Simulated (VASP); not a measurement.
# H2CS3 in VASP: single point with PBE+D3(BJ)

Aim: the single point of H2CS3 with PBE+D3(BJ).

Program: VASP 6.6.1. These are calculated values, not measurements. Logs are shortened: lines on timing, memory, paths and dates and some standing lists are left out, and cuts for length are marked.

### 1 The cell of the first run

The cell holds an amorphous packing of atoms, 36 atoms: a = 9.158 Å, b = 9.158 Å, c = 9.158 Å, α = 90.00°, β = 90.00°, γ = 90.00°.

### 2 Single point, PBE+D3(BJ)

Contents of INCAR:

```
SYSTEM = H2CS3
PREC = Accurate
ENCUT = 520
EDIFF = 1E-7
ISMEAR = -1
SIGMA = 0.05
LREAL = Auto
LASPH = .True.
NELM = 100
ALGO = Normal
ISIF = 2
LWAVE = .False.
LCHARG = .False.
GGA = PE
IVDW = 12
NBANDS = 96
```

Contents of KPOINTS:

```
regular mesh
0
Gamma
  1 1 1
  0 0 0
```

Contents of POSCAR:

```
H2CS3
1.0
    9.1577140000      0.0000000000      0.0000000000
    0.0000000000      9.1577140000      0.0000000000
    0.0000000000      0.0000000000      9.1577140000
S H C
18 12 6
Direct
    0.2810407798      0.3672975934      0.6207756793
    0.0732755422      0.1014587142      0.4382148579
    0.8741226767      0.4869088643      0.1856045381
    0.9283475574      0.3153058968      0.7904954569
    0.5411137579      0.2992330069      0.9124929626
    0.4146151610      0.9122243813      0.6648546792
    0.5254710457      0.7543081380      1.0598937475
    0.7627895908      0.7183873561      0.8180586257
    0.7066196300      0.1999570005      0.4845921437
    0.4531774919      0.1004970809      0.2780499158
    0.2377485845      0.7370792469      0.3050213731
    0.2900241714      0.4231833792      0.1813896379
    0.7656614522      0.8237589773      0.3936017650
    0.5773825027      0.5536458426      0.4824615293
   -0.1055104310      0.0065756623      1.0664152527
    0.2146113045      0.0689461866      0.9666478548
    0.1879302068      0.6681327861      0.9128112386
    0.0555256703      0.7253549351      0.6034147475
    0.2349840802      0.4211885202      0.4908868264
    0.3447569717      0.2518649244      0.5540441396
    0.0251771816      0.0209259600      0.3230450449
    0.0856135629      0.2221588417      0.3538210206
    0.9254158335      0.6158180279      0.1332554007
    0.9243675405      0.4137109949      0.0664991628
    0.9848673424      0.4403302268      0.7348206117
    0.8042190097      0.3829054097      0.8369887068
    0.4868231291      0.4355616653      0.8950395549
    0.5558202212      0.2814895550      0.7658071640
    0.3152689827      0.9885329331      0.5857495937
    0.5272483078      0.9929912055      0.6120488238
    0.6428382348      0.7359930597      0.9378661808
    0.5802440440      0.1513904604      0.3799338215
    0.2632466201      0.5800437706      0.2435506934
    0.6717399704      0.6876085633      0.4370923986
    0.0554612619      0.0376588712      1.0176422950
    0.1220354104      0.6978196616      0.7585109550
```

Potentials or basis: VASP PAW PBE potentials, release 64 (S, H, C).

Started as:

```
cat potpaw_PBE.64/S/POTCAR potpaw_PBE.64/H/POTCAR potpaw_PBE.64/C/POTCAR > POTCAR
mpirun -np 1 vasp_gam > vasp.out
```

OUTCAR:

```text
SYSTEM = H2CS3
   PREC = Accurate
   ENCUT = 520
   EDIFF = 1E-7
   ISMEAR = -1
   LREAL = Auto
   LASPH = .True.
   NELM = 100
   ISIF = 2
   GGA = PE
   IVDW = 12
 IVDW          = 12

 ion  position               nearest neighbor table
   1  0.281  0.367  0.621-  20 1.35  19 1.36
   2  0.073  0.101  0.438-  22 1.35  21 1.36
   3  0.874  0.487  0.186-  23 1.36  24 1.36
   4  0.928  0.315  0.790-  25 1.36  26 1.36
   5  0.541  0.299  0.912-  27 1.35  28 1.36
   6  0.415  0.912  0.665-  29 1.36  30 1.36
   7  0.525  0.754  0.060-  31 1.56
   8  0.763  0.718  0.818-  31 1.56
   9  0.707  0.200  0.485-  32 1.57
  10  0.453  0.100  0.278-  32 1.56
  11  0.238  0.737  0.305-  33 1.56
  12  0.290  0.423  0.181-  33 1.56
[... 16 lines left out ...]
  29  0.315  0.989  0.586-   6 1.36
  30  0.527  0.993  0.612-   6 1.36
  31  0.643  0.736  0.938-   7 1.56   8 1.56
  32  0.580  0.151  0.380-  10 1.56   9 1.57
  33  0.263  0.580  0.244-  11 1.56  12 1.56
  34  0.672  0.688  0.437-  14 1.56  13 1.57
  35  0.055  0.038  0.018-  16 1.56  15 1.57
  36  0.122  0.698  0.759-  17 1.56  18 1.57

  LATTYP: Found a simple cubic cell.
 ALAT       =     9.1577140000

  Lattice vectors:

 A1 = (   9.1577140000,   0.0000000000,   0.0000000000)
 A2 = (   0.0000000000,   9.1577140000,   0.0000000000)
 A3 = (   0.0000000000,   0.0000000000,   9.1577140000)

Analysis of symmetry for initial positions (statically):
=====================================================================
 Subroutine PRICEL returns:
 Original cell was already a primitive cell.

 Routine SETGRP: Setting up the symmetry group for a
 simple cubic supercell.

 Subroutine GETGRP returns: Found  1 space group operations
 (whereof  1 operations were pure point group operations)
 out of a pool of 48 trial point group operations.

The static configuration has the point symmetry C_1 .

Analysis of symmetry for dynamics (positions and initial velocities):
=====================================================================
 Subroutine PRICEL returns:
 Original cell was already a primitive cell.

 Routine SETGRP: Setting up the symmetry group for a
 simple cubic supercell.

 Subroutine GETGRP returns: Found  1 space group operations
 (whereof  1 operations were pure point group operations)
[... 146 lines left out ...]
   EDIFF  = 0.1E-06   stopping-criterion for ELM
   LREAL  =      T    real-space projection
   EDIFFG = 0.1E-05   stopping-criterion for IOM
   NSW    =      0    number of steps for IOM
   IBRION =     -1    ionic relax: 0-MD 1-quasi-New 2-CG
   NFREE  =      0    steps in history (QN), initial steepest desc. (CG)
   ISIF   =      2    stress and relaxation
   ISYM   =      2    0-nonsym 1-usesym 2-fastsym
   POTIM  = 0.5000    time-step for ionic-motion
   TEBEG  =    0.0;   TEEND  =   0.0 temperature during run
   PSTRESS=    0.0 pullay stress
   NELECT =     144.0000    total number of electrons
   NUPDOWN=      -1.0000    fix difference up-down
   EMIN   =  10.00;   EMAX   =-10.00  energy-range for DOS
   EFERMI =   0.00;   METHOD = LEGACY
   ISMEAR =    -1;   SIGMA  =   0.05  broadening in eV -4-tet -1-fermi 0-gaus
   EFERMI_NEDOS =   21; number of points for ismear=-14 and -15
   IALGO  =     38    algorithm
   IMIX   =      4    mixing-type and parameters
     AMIX     =   0.40;   BMIX     =  1.00
     AMIX_MAG =   1.60;   BMIX_MAG =  1.00
  volume/ion in A,a.u.               =      21.33       143.96
  Fermi-wavevector in a.u.,A,eV,Ry     =   0.937005  1.770683 11.945622  0.877978
  Thomas-Fermi vector in A             =   2.064072
   LORBIT       =      0    0 simple, 1 ext, 2 COOP (PROOUT), +10 PAW based schemes
   GGA     = PE    functional components
   LHFCALC =     F    Hartree Fock is set to
   AEXX    =    0.0000 exact exchange contribution
   IVDW    =    12    specifies the selected vdW correction
   LEPSILON=     F    determine dielectric tensor
   LRPA    =     F    only Hartree local field effects (RPA)
 non-spin polarized calculation
  energy-cutoff  :      520.00
  volume of cell :      768.00
 maximum number of plane-waves:     10240
 NGX is ok and might be reduce to    70
   NGX = 35   NGY = 35   NGZ = 35

 number of electron     143.9999995 magnetization

 Free energy of the ion-electron system (eV)
  ---------------------------------------------------
  ext. energy  EPLUGINS =         0.00000000
  ---------------------------------------------------
  free energy    TOTEN  =      -166.94703347 eV

  energy without entropy =     -166.94703347  energy(sigma->0) =     -166.94703347

 E-fermi :   0.7321     XC(G=0):  -7.2421

 val. band max:       -0.5022091224   @ k =   0.0000   0.0000   0.0000
 cond. band min:       2.0096798595   @ k =   0.0000   0.0000   0.0000
 fundamental gap:      2.5118889819
 Fermi energy:         0.7321498591

 k-point     1 :       0.0000    0.0000    0.0000
  band No.  band energies     occupation
      1     -16.1280      2.00000
      2     -15.9620      2.00000
      3     -15.9236      2.00000
      4     -15.8638      2.00000
      5     -15.8287      2.00000
      6     -15.7257      2.00000
[... 76 lines left out ...]
     83       2.8691      0.00000
     84       2.9540      0.00000
 [bands above 84 left out]

------------------------ aborting loop because EDIFF is reached ----------------------------------------

 Edisp (eV)   -4.23758

 E8    (eV) :    -1.3897

  FORCE on cell =-STRESS in cart. coord.  units (eV):
  Direction    XX          YY          ZZ          XY          YZ          ZX
  --------------------------------------------------------------------------------------
  -------------------------------------------------------------------------------------
  Total      -1.43222    -3.18701    -1.86943    -0.17379    -0.17671    -0.46805
  in kB      -2.98786    -6.64865    -3.89995    -0.36255    -0.36865    -0.97643
  external pressure =       -4.51 kB  Pullay stress =        0.00 kB

 VOLUME and BASIS-vectors are now :
 -----------------------------------------------------------------------------
  energy-cutoff  :      520.00
  volume of cell :      768.00
      direct lattice vectors                 reciprocal lattice vectors
     9.157714000  0.000000000  0.000000000     0.109197557  0.000000000  0.000000000
     0.000000000  9.157714000  0.000000000     0.000000000  0.109197557  0.000000000
     0.000000000  0.000000000  9.157714000     0.000000000  0.000000000  0.109197557

 POSITION                                       TOTAL-FORCE (eV/Angst)
 -----------------------------------------------------------------------------------
      2.57369      3.36361      5.68489        -0.001471     -0.017668     -0.152512
      0.67104      0.92913      4.01305        -0.037915     -0.004978     -0.147554
      8.00497      4.45897      1.69971         0.088319      0.105446     -0.142017
      8.50154      2.88748      7.23913        -0.023963      0.297228     -0.010954
      4.95537      2.74029      8.35635        -0.002630      0.084868     -0.206968
      3.79693      8.35389      6.08855         0.088086      0.196000     -0.098559
[... 28 lines left out ...]
      0.50790      0.34487      0.16156        -0.007384      0.022836      0.000802
      1.11757      6.39043      6.94623         0.002396      0.009285      0.109988
 -----------------------------------------------------------------------------------
    total drift:                               -0.025396     -0.008271     -0.006220

  FREE ENERGIE OF THE ION-ELECTRON SYSTEM (eV)
  ---------------------------------------------------
  free  energy   TOTEN  =      -171.1846142941 eV

  energy  without entropy=     -171.1846142940  energy(sigma->0) =     -171.18461429
```

OSZICAR:

```text
N       E                     dE             d eps       ncg     rms          rms(c)
DAV:   1     0.114747498106E+04    0.11475E+04   -0.65710E+04   192   0.131E+03
DAV:   2    -0.277362005941E+02   -0.11752E+04   -0.11198E+04   248   0.252E+02
DAV:   3    -0.171498294619E+03   -0.14376E+03   -0.14199E+03   240   0.937E+01
[... 11 lines left out ...]
DAV:  15    -0.166947033654E+03   -0.65942E-05   -0.13231E-05   216   0.123E-02    0.227E-02
DAV:  16    -0.166947034037E+03   -0.38305E-06   -0.43388E-06   240   0.671E-03    0.127E-02
DAV:  17    -0.166947033362E+03    0.67496E-06   -0.14993E-06   240   0.390E-03    0.521E-03
DAV:  18    -0.166947033464E+03   -0.10225E-06   -0.26488E-07   184   0.152E-03    0.349E-03
DAV:  19    -0.166947033472E+03   -0.79235E-08   -0.37940E-08   120   0.678E-04
   1 F= -.17118461E+03 E0= -.17118461E+03  d E =-.761716E-10
```

stdout:

```text
POSCAR found type information on POSCAR S H C
 POSCAR found :  3 types and      36 ions
 scaLAPACK will be used
 LDA part: xc-table for (Slater+PW92), standard interpolation
 POSCAR, INCAR and KPOINTS ok, starting setup
 FFT: planning ... GRIDC
 FFT: planning ... GRID_SOFT
 FFT: planning ... GRID
 WAVECAR not read
 entering main loop
```

It took 2.1 min on 1 thread of Oxide Virtual Turin-like, shared host; peak memory 0.6 GiB.

Results:

```
Free energy                : -171.1846 eV
Pressure                   : -0.5 GPa
Largest force              : 0.506 eV/Å
Band gap on the k mesh     : 2.51 eV
Dispersion energy per atom : -0.118 eV
```

Forces on the atoms (eV/Å):
```
S   -0.001 -0.018 -0.153
S   -0.038 -0.005 -0.148
S    0.088  0.105 -0.142
S   -0.024  0.297 -0.011
S   -0.003  0.085 -0.207
S    0.088  0.196 -0.099
S    0.213 -0.020 -0.216
S   -0.251  0.041  0.237
S   -0.206 -0.110 -0.219
S    0.206  0.081  0.193
S    0.024 -0.348 -0.151
S   -0.078  0.474  0.160
S   -0.184 -0.225  0.110
S    0.167  0.304 -0.082
S    0.242  0.054 -0.101
S   -0.252 -0.047  0.072
S   -0.137  0.045 -0.397
S    0.178 -0.039  0.309
H    0.044 -0.036  0.128
H   -0.054  0.060  0.046
H    0.050  0.101  0.102
H   -0.020 -0.065  0.042
H   -0.064 -0.209  0.076
H   -0.033  0.051  0.068
H   -0.120 -0.196  0.061
H    0.121 -0.117 -0.071
H    0.041 -0.090  0.015
H   -0.034 -0.013  0.187
H    0.073 -0.062  0.038
H   -0.123 -0.136  0.070
C    0.028 -0.036 -0.017
C    0.027 -0.013 -0.010
C    0.020 -0.125  0.015
C    0.014 -0.017 -0.016
C   -0.007  0.023  0.001
C    0.002  0.009  0.110
```

Levels at points of the mesh, in eV from the valence-band top:
| k point | band 70 | band 71 | band 72 | band 73 | band 74 | band 75 |
| --- | --- | --- | --- | --- | --- | --- |
| (0.00, 0.00, 0.00) | -0.20 | -0.12 | 0.00 | 2.51 | 2.79 | 2.84 |

Caveat: the k points lie up to 0.69 Å⁻¹ apart.
